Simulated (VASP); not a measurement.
**InB5: single point with PBE**

The system is InB5.

```
In B
1.0
     3.33996    0.00000    0.00000
    -1.66998    2.89249    0.00000
     0.00000    0.00000    6.82228
In B
1 5
Cartesian
  0.0000 0.0000 3.4111
  1.6700 0.0000 0.0000
  -0.8350 1.4462 0.0000
  0.8350 1.4462 0.0000
  0.0000 0.0000 5.6444
  0.0000 0.0000 1.1778
```

The cell was generated, and may not be a known phase.

```json
{
  "Program": "VASP 6.6.1",
  "Task": "single point",
  "Functional": "PBE",
  "Potentials or basis": "VASP PAW PBE potentials, release 64 (In_d, B)",
  "Cutoff": "500 eV",
  "k mesh": "6 × 6 × 4",
  "Occupations": "gaussian, width 0.1 eV",
  "Spin": "no spin polarisation",
  "Dipole correction": "no",
  "Further INCAR settings": "ALGO = Normal; EDIFF = 1e-06; NBANDS = 23"
}
```

```
Pressure               : 0.0 GPa
Largest force          : 0.016 eV/Å
Band gap on the k mesh : zero (bands 14 and 15 overlap by 3.59 eV)
```

Forces in eV/Å, atoms in the order of the input:
```
In   0.000  0.000  0.000
B    0.000  0.000  0.000
B    0.000  0.000  0.000
B    0.000  0.000  0.000
B    0.000  0.000 -0.016
B    0.000  0.000  0.016
```

Levels at points of the mesh, in eV from the Fermi level:
```tsv
k point	band 12	band 13	band 14	band 15	band 16	band 17
(0.00, 0.00, 0.00)	-2.56	-0.11	0.86	2.24	2.24	2.33
(0.50, 0.00, 0.00)	-5.22	-2.41	-0.28	-0.28	2.80	3.40
(0.00, 0.00, 0.50)	-5.21	0.10	1.99	1.99	2.33	2.33
(0.50, 0.00, 0.50)	-3.35	-2.77	-1.43	-0.49	1.10	3.48
```

It took 28 s on 1 thread of Intel(R) Xeon(R) Processor (Emerald Rapids), with other jobs on the host, peak memory 0.18 GiB.

Caveat: the k points lie up to 0.36 Å⁻¹ apart, too coarse for converged energies and pressures of a metal; spin-orbit coupling is left out, which moves the levels of the heavy elements.
